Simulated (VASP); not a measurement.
Set up this calculation in VASP 6.6.1, as the native input.

```yaml
Task: single point
Functional: PBE
Dispersion: D3(BJ)
Potentials_or_basis: VASP PAW PBE potentials, release 64 (Li_sv)
Cutoff: 520 eV
k_mesh: 2 × 2 × 2
Occupations: fermi-dirac, width 0.16 eV
Spin: no spin polarisation
Dipole_correction: no
Further_INCAR_settings: LREAL = Auto; ALGO = Normal; EDIFF = 1e-06; NBANDS = 38
```

The structure of Li lies in POSCAR:

```
Li
1.0
    7.0944470000      0.0000000000      0.0000000000
    0.0000000000      7.0944470000      0.0000000000
    0.0000000000      0.0000000000      7.0944470000
Li
16
Direct
   -0.0275990504     -0.4098980513     -0.2445574687
    0.3537414544      0.0121080614      0.1711479415
    0.3115676247      0.3718683077     -0.1814940615
    0.0630211206      0.0466703043      0.4423600599
    0.0507016262      0.0223273216     -0.1116647992
    0.5366873556      0.6173419859      0.1544306413
    0.7260890102      0.0459655277      0.2684775854
    0.7247640302      0.3025182935     -0.0895489106
   -0.0076256825      0.7523630806      0.1821847425
    0.0725637953      0.3210962038      0.1531056614
    0.4603036713      0.0599623903      0.6355675079
    0.3730523323      0.3288910327      0.3746169363
    0.6611368018      0.8903583324     -0.1009662910
    0.8137209285      0.3831870194      0.4400483928
    0.2350006984      0.6864100895      0.4899042871
    0.7198024032      0.7682346489      0.5110757752
```

These files were run (other wordings do the same):

INCAR

```
SYSTEM = Li
ALGO = Normal ; EDIFF = 1E-6
ENCUT = 520 ; GGA = PE
ISIF = 2 ; ISMEAR = -1
IVDW = 12 ; LASPH = .TRUE.
LCHARG = .TRUE. ; LELF = .TRUE.
LREAL = Auto ; LVHAR = .TRUE.
LWAVE = .FALSE. ; NBANDS = 38
NELM = 100 ; PREC = Accurate
SIGMA = 0.16
```

KPOINTS

```
k-points
0
G
  2 2 2
  0 0 0
```

Potentials or basis: VASP PAW PBE potentials, release 64 (Li_sv).

The run is started by

```bash
$ cat potpaw_PBE.64/Li_sv/POTCAR > POTCAR
$ mpirun -np 1 vasp_std > vasp.out
```

It gave:

```yaml
Largest_force: 0.544 eV/Å
Band_gap_on_the_k_mesh: zero (bands 24 and 25 overlap by 0.90 eV)
Dispersion_energy_per_atom: -0.153 eV
```

Caveat: the k points lie up to 0.44 Å⁻¹ apart, too coarse for converged energies and pressures of a metal; the atoms stand as in a frame of molecular dynamics.

Run time: 3.9 min on 1 thread of Intel(R) Xeon(R) Platinum 8488C (Sapphire Rapids), with other jobs on the host, peak memory 0.37 GiB.
